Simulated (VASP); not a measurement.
A run of VASP 6.6.1:

The input INCAR:

```
SYSTEM = TaBeB
PREC = Accurate
ENCUT = 600
EDIFF = 1E-6
ISMEAR = -1
SIGMA = 0.05
LREAL = .FALSE.
LASPH = .TRUE.
NELM = 80
ALGO = Normal
ISIF = 4
LWAVE = .FALSE.
LCHARG = .FALSE.
GGA = PS
IBRION = 2
NSW = 50
EDIFFG = -0.01
```

KPOINTS

```
Automatic mesh
0
G
  13 13 11
  0 0 0
```

Contents of POSCAR:

```
TaBeB
1.0
    3.0785310260      0.0000000000      0.0000000000
   -1.5392655130      2.6660860748      0.0000000000
    0.0000000000      0.0000000000      3.0749302855
Ta Be B
1 1 1
Direct
    0.0000000000      0.0000000000      0.0000000000
    0.3333333333      0.6666666667      0.5000000000
    0.6666666667      0.3333333333      0.5000000000
```

Potentials or basis: VASP PAW PBE potentials, release 64 (Ta_pv, Be, B).

The run is started by

```bash
$ cat potpaw_PBE.64/Ta_pv/POTCAR potpaw_PBE.64/Be/POTCAR potpaw_PBE.64/B/POTCAR > POTCAR
$ mpirun -np 1 vasp_std > vasp.out
```

Hardware: 1 thread of AMD EPYC 7R13 Processor (Zen 3) (shared host).

**Question.** Estimate the wall time of this run.

**Answer.** It took 35 s on 1 thread of AMD EPYC 7R13 Processor (Zen 3), on a shared host, peak memory 0.17 GiB. Counts: scf iterations 12, k points 126, ion steps 1.
